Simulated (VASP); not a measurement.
# NaCl (I4/mmm) in VASP: notebook, part 2 of 2

VASP 6.6.1.

**3. Single point, PBE (epitaxial xy strain +4.0%)**

INCAR reads:

```
PREC = Accurate ; ENCUT = 520
EDIFF = 1E-6 ; ISMEAR = -1
SIGMA = 0.02 ; LREAL = F
LASPH = T ; NELM = 60
ALGO = Normal ; ISIF = 2
LWAVE = F ; LCHARG = T
GGA = PE ; LELF = T
LVHAR = T ; NBANDS = 14
```

KPOINTS reads:

```
regular mesh
0
Gamma
  8 8 8
```

POSCAR reads:

```
NaCl
1.0
    0.0000000000      2.9148067784      2.7630904451
    2.9148067784      0.0000000000      2.7630904451
    2.9148067784      2.9148067784      0.0000000000
Na Cl
1 1
Direct
    0.0000000000      0.0000000000      0.0000000000
    0.5000000000      0.5000000000      0.5000000000
```

Potentials or basis: VASP PAW PBE potentials, release 64 (Na_pv, Cl).

Run with:

```sh
$ cat potpaw_PBE.64/Na_pv/POTCAR potpaw_PBE.64/Cl/POTCAR > POTCAR
$ mpirun -np 1 vasp_std > vasp.out
```

OUTCAR:

```text
PREC = Accurate
   ENCUT = 520
   EDIFF = 1E-6
   ISMEAR = -1
   LREAL = F
   LASPH = T
   NELM = 60
   ISIF = 2
   GGA = PE

 ion  position               nearest neighbor table
   1  0.000  0.000  0.000-
   2  0.500  0.500  0.500-

  LATTYP: Found a body centered tetragonal cell.
 ALAT       =     4.1221592777
 C/A-ratio  =     1.3406034357

  Lattice vectors:

 A1 = (   0.0000000000,  -2.9148067784,  -2.7630904451)
 A2 = (   0.0000000000,   2.9148067784,  -2.7630904451)
 A3 = (   2.9148067784,   0.0000000000,   2.7630904451)

Analysis of symmetry for initial positions (statically):
=====================================================================
 Subroutine PRICEL returns:
 Original cell was already a primitive cell.

 Routine SETGRP: Setting up the symmetry group for a
 body centered tetragonal supercell.

 Subroutine GETGRP returns: Found 16 space group operations
 (whereof 16 operations were pure point group operations)
 out of a pool of 16 trial point group operations.

The static configuration has the point symmetry D_4h.

Analysis of symmetry for dynamics (positions and initial velocities):
=====================================================================
 Subroutine PRICEL returns:
 Original cell was already a primitive cell.

 Routine SETGRP: Setting up the symmetry group for a
 body centered tetragonal supercell.

 Subroutine GETGRP returns: Found 16 space group operations
 (whereof 16 operations were pure point group operations)
 out of a pool of 16 trial point group operations.

The dynamic configuration has the point symmetry D_4h.

 Subroutine INISYM returns: Found 16 space group operations
 (whereof 16 operations are pure point group operations),
 and found     1 'primitive' translations

----------------------------------------------------------------------------------------

                                     Primitive cell

  volume of cell :      46.9510

  direct lattice vectors                    reciprocal lattice vectors
     0.000000000  2.914806778  2.763090445    -0.171537957  0.171537957  0.180956798
     2.914806778  0.000000000  2.763090445     0.171537957 -0.171537957  0.180956798
     2.914806778  2.914806778  0.000000000     0.171537957  0.171537957 -0.180956798

  length of vectors
     4.016312658  4.016312658  4.122159278     0.302648153  0.302648153  0.302648153

  position of ions in fractional coordinates (direct lattice)
     0.000000000  0.000000000  0.000000000
     0.500000000  0.500000000  0.500000000

  ion indices of the primitive-cell ions
   primitive index   ion index
                 1           1
                 2           2

----------------------------------------------------------------------------------------

 KPOINTS: regular mesh

Automatic generation of k-mesh.
 Grid dimensions read from file:
 generate k-points for:    8    8    8

 Generating k-lattice:

[... 21 lines left out ...]
  0.375000 -0.000000  0.000000      8.000000
  0.500000  0.000000  0.000000      4.000000
  0.125000  0.125000  0.000000      2.000000
[... 16 lines left out ...]
  0.250000 -0.000000  0.125000     16.000000
  0.375000  0.000000  0.125000     16.000000
 [... further k-points ...]
   k-points           NKPTS =     59   k-points in BZ     NKDIM =     59   number of bands    NBANDS=     14
   number of dos      NEDOS =    301   number of ions     NIONS =      2
   total plane-waves  NPLWV =  28800
   dimension x,y,z NGX =    30 NGY =   30 NGZ =   32
   dimension x,y,z NGXF=    60 NGYF=   60 NGZF=   64
   ions per type =               1   1
   NGX,Y,Z   is equivalent  to a cutoff of  12.42, 12.42, 12.91 a.u.
   NGXF,Y,Z  is equivalent  to a cutoff of  24.84, 24.84, 25.81 a.u.
 SYSTEM =  unknown system
   PREC   = accura    normal or accurate (medium, high low for compatibility)
   ISTART =      0    job   : 0-new  1-cont  2-samecut
   ICHARG =      2    charge: 1-file 2-atom 10-const
   ISPIN  =      1    spin polarized calculation?
   LNONCOLLINEAR =      F non collinear calculations
   LSORBIT =      F    spin-orbit coupling
   LASPH  =      T    aspherical Exc in radial PAW
   ENCUT  =  520.0 eV  38.22 Ry    6.18 a.u.   7.47  7.47  7.66*2*pi/ulx,y,z
   NELM   =     60;   NELMIN=  2; NELMDL= -5     # of ELM steps
   EDIFF  = 0.1E-05   stopping-criterion for ELM
   LREAL  =      F    real-space projection
   EDIFFG = 0.1E-04   stopping-criterion for IOM
   NSW    =      0    number of steps for IOM
   IBRION =     -1    ionic relax: 0-MD 1-quasi-New 2-CG
   NFREE  =      0    steps in history (QN), initial steepest desc. (CG)
   ISIF   =      2    stress and relaxation
   ISYM   =      2    0-nonsym 1-usesym 2-fastsym
   POTIM  = 0.5000    time-step for ionic-motion
   TEBEG  =    0.0;   TEEND  =   0.0 temperature during run
   PSTRESS=    0.0 pullay stress
   NELECT =      14.0000    total number of electrons
   NUPDOWN=      -1.0000    fix difference up-down
   EMIN   =  10.00;   EMAX   =-10.00  energy-range for DOS
   EFERMI =   0.00;   METHOD = LEGACY
   ISMEAR =    -1;   SIGMA  =   0.02  broadening in eV -4-tet -1-fermi 0-gaus
   EFERMI_NEDOS =   21; number of points for ismear=-14 and -15
   IALGO  =     38    algorithm
   IMIX   =      4    mixing-type and parameters
     AMIX     =   0.40;   BMIX     =  1.00
     AMIX_MAG =   1.60;   BMIX_MAG =  1.00
  volume/ion in A,a.u.               =      23.48       158.42
  Fermi-wavevector in a.u.,A,eV,Ry     =   1.093711  2.066814 16.275344  1.196204
  Thomas-Fermi vector in A             =   2.230002
   LORBIT       =      0    0 simple, 1 ext, 2 COOP (PROOUT), +10 PAW based schemes
   GGA     = PE    functional components
   LHFCALC =     F    Hartree Fock is set to
   AEXX    =    0.0000 exact exchange contribution
   IVDW    =     0    specifies the selected vdW correction
   LEPSILON=     F    determine dielectric tensor
   LRPA    =     F    only Hartree local field effects (RPA)
 non-spin polarized calculation
  energy-cutoff  :      520.00
  volume of cell :       46.95
 maximum number of plane-waves:      1278
 NGX is ok and might be reduce to    30

 number of electron      13.9999992 magnetization

 Free energy of the ion-electron system (eV)
  ---------------------------------------------------
  ext. energy  EPLUGINS =         0.00000000
  ---------------------------------------------------
  free energy    TOTEN  =        -6.76737538 eV

  energy without entropy =       -6.76737538  energy(sigma->0) =       -6.76737538

 E-fermi :  -0.5859     XC(G=0):  -7.9688

 val. band max:       -0.9730168524   @ k =   0.0000   0.0000   0.0000
 cond. band min:       3.9498367728   @ k =   0.0000   0.0000   0.0000
 fundamental gap:      4.9228536252
 Fermi energy:        -0.5858828246

 k-point     1 :       0.0000    0.0000    0.0000
  band No.  band energies     occupation
      1     -21.8953      2.00000
      2     -21.8953      2.00000
      3     -21.8865      2.00000
      4     -13.5524      2.00000
      5      -1.0260      2.00000
      6      -0.9730      2.00000
      7      -0.9730      2.00000
      8       3.9498      0.00000
      9       9.9677      0.00000
     10       9.9677      0.00000
     11      10.3523      0.00000
     12      11.8653      0.00000
     13      12.4885      0.00000
     14      13.7358      0.00000
[... 377 lines left out ...]
      1     -21.9098      2.00000
      2     -21.8981      2.00000
      3     -21.8907      2.00000
      4     -13.3213      2.00000
      5      -2.3649      2.00000
      6      -1.3043      2.00000
      7      -1.2404      2.00000
      8       6.2302      0.00000
      9       8.6283      0.00000
     10       9.4095      0.00000
     11      10.5946      0.00000
     12      12.3842      0.00000
     13      13.7322      0.00000
     14      14.9267      0.00000

 [... further k-points ...]

------------------------ aborting loop because EDIFF is reached ----------------------------------------

  FORCE on cell =-STRESS in cart. coord.  units (eV):
  Direction    XX          YY          ZZ          XY          YZ          ZX
  --------------------------------------------------------------------------------------
  -------------------------------------------------------------------------------------
  Total       -0.2561510     -0.2561510      0.3127597      0.0000000     -0.0000000     -0.0000000
  in kB       -8.7410172     -8.7410172     10.6727586      0.0000000     -0.0000000     -0.0000000
  external PRESSURE =      -2.2697586 kB  Pullay stress =       0.0000000 kB

 VOLUME and BASIS-vectors are now :
 -----------------------------------------------------------------------------
  energy-cutoff  :      520.00
  volume of cell :       46.95
      direct lattice vectors                 reciprocal lattice vectors
     0.000000000  2.914806778  2.763090445    -0.171537957  0.171537957  0.180956798
     2.914806778  0.000000000  2.763090445     0.171537957 -0.171537957  0.180956798
     2.914806778  2.914806778  0.000000000     0.171537957  0.171537957 -0.180956798

 POSITION                                       TOTAL-FORCE (eV/Angst)
 -----------------------------------------------------------------------------------
      0.00000      0.00000      0.00000         0.000000      0.000000      0.000000
      2.91481      2.91481      2.76309         0.000000      0.000000      0.000000
 -----------------------------------------------------------------------------------
    total drift:                                0.000000      0.000000      0.000000

  FREE ENERGIE OF THE ION-ELECTRON SYSTEM (eV)
  ---------------------------------------------------
  free  energy   TOTEN  =        -6.7673753826 eV

  energy  without entropy=       -6.7673753826  energy(sigma->0) =       -6.76737538
```

Run time: 18 s. Hardware: 1 thread of AMD EPYC 9R45 (Zen 5), shared host; peak memory 0.15 GiB.

Results:

* Free energy: -6.7674 eV
* Pressure: -0.2 GPa
* Band gap on the k mesh: 4.92 eV

Levels at points of the mesh, in eV from the valence-band top:
```csv
k point,band 3,band 4,band 5,band 6,band 7,band 8,band 9,band 10,band 11,band 12
"(0.00, 0.00, 0.00)",-20.91,-12.58,-0.05,0.00,0.00,4.92,10.94,10.94,11.33,12.84
"(0.50, 0.00, 0.00)",-20.92,-12.28,-1.81,-0.28,-0.23,7.17,10.24,10.59,11.14,14.67
"(0.50, 0.50, 0.00)",-20.93,-12.22,-1.54,-0.63,-0.63,7.41,7.97,11.33,14.12,14.12
"(0.50, 0.00, 0.50)",-20.92,-12.25,-1.57,-0.62,-0.46,7.40,8.18,10.81,14.15,14.84
```

Caveat: the cell differs from its parent crystal (epitaxial xy strain +4.0%).

**4. Single point, r2SCAN (epitaxial xy strain +3.0%)**

POSCAR reads:

```
NaCl
1.0
    0.0000000000      2.8867797901      2.7729424172
    2.8867797901      0.0000000000      2.7729424172
    2.8867797901      2.8867797901      0.0000000000
Na Cl
1 1
Direct
    0.0000000000      0.0000000000      0.0000000000
    0.5000000000      0.5000000000      0.5000000000
```

INCAR.step1 reads:

```
SYSTEM = NaCl
PREC = Accurate ; ENCUT = 520
ISMEAR = 0 ; SIGMA = 0.01
LREAL = .FALSE. ; LASPH = .TRUE.
NELM = 100 ; NBANDS = 14
GGA = PE ; ALGO = Normal
EDIFF = 1E-4 ; LWAVE = .TRUE.
LCHARG = .FALSE.
```

INCAR.step2 reads:

```
SYSTEM = NaCl
PREC = Accurate ; ENCUT = 520
EDIFF = 1E-7 ; ISMEAR = 0
SIGMA = 0.01 ; LREAL = .FALSE.
LASPH = .TRUE. ; NELM = 100
ALGO = Normal ; ISIF = 2
LWAVE = .FALSE. ; LCHARG = .FALSE.
METAGGA = R2SCAN ; LMIXTAU = .TRUE.
NBANDS = 14 ; ISTART = 1
```

KPOINTS reads:

```
regular mesh
0
G
  8 8 8
  0 0 0
```

Run with:

```sh
$ cat potpaw_PBE.64/Na_pv/POTCAR potpaw_PBE.64/Cl/POTCAR > POTCAR
$ cp INCAR.step1 INCAR
$ mpirun -np 1 vasp_std > vasp.out
$ cp INCAR.step2 INCAR
$ mpirun -np 1 vasp_std > vasp.out
```

Run time: 1.7 min. Hardware: 1 thread of AMD EPYC 9R45 (Zen 5), shared host; peak memory 0.15 GiB.

The run converged. Its results:

```yaml
Free_energy: -13.7733 eV
Pressure: -1.3 GPa
Band_gap_on_the_k_mesh: 5.79 eV
```

Stress tensor (GPa, compression positive):
```
-1.83  0.00  0.00
 0.00 -1.83  0.00
 0.00  0.00 -0.23
```

Levels at points of the mesh, in eV from the valence-band top:
```
           k point  band 4  band 5  band 6  band 7  band 8  band 9  band 10  band 11
(0.00, 0.00, 0.00)  -13.17   -0.04    0.00    0.00    5.79   11.63    11.63    11.92
(0.50, 0.00, 0.00)  -12.86   -1.84   -0.30   -0.25    7.87   11.35    11.48    11.91
(0.50, 0.50, 0.00)  -12.79   -1.60   -0.64   -0.64    8.35    8.52    12.23    15.45
(0.50, 0.00, 0.50)  -12.82   -1.62   -0.62   -0.50    8.36    8.69    11.84    15.44
```

Caveat: the cell differs from its parent crystal (epitaxial xy strain +3.0%); the PAW data sets were made with another functional, which shifts forces and pressure a little. A k mesh can miss the band edges.

**5. Overview**

```tsv
level	cell	smearing	gap on the mesh (eV)	pressure (GPa)
PBE	a = 4.003, b = 4.003, c = 4.083 Å, angles 59.3, 59.3, 61.3°, 2 atoms	fermi-dirac 0.02 eV	4.98	0.1
PBE	a = 4.016, b = 4.016, c = 4.122 Å, angles 59.1, 59.1, 61.8°, 2 atoms	fermi-dirac 0.02 eV	4.92	-0.2
r2SCAN	a = 4.003, b = 4.003, c = 4.083 Å, angles 59.3, 59.3, 61.3°, 2 atoms	gaussian 0.01 eV	5.79	-1.3
```

Alike in all rows: task single point; potentials or basis VASP PAW PBE potentials, release 64 (Na_pv, Cl); no spin polarisation; k mesh 8 × 8 × 8; cutoff (eV) 520.

Caveats: the PAW data sets were made with another functional, which shifts forces and pressure a little (at least some runs).

Total energies depend on the potentials used, so only differences within one code and one set of settings carry meaning.
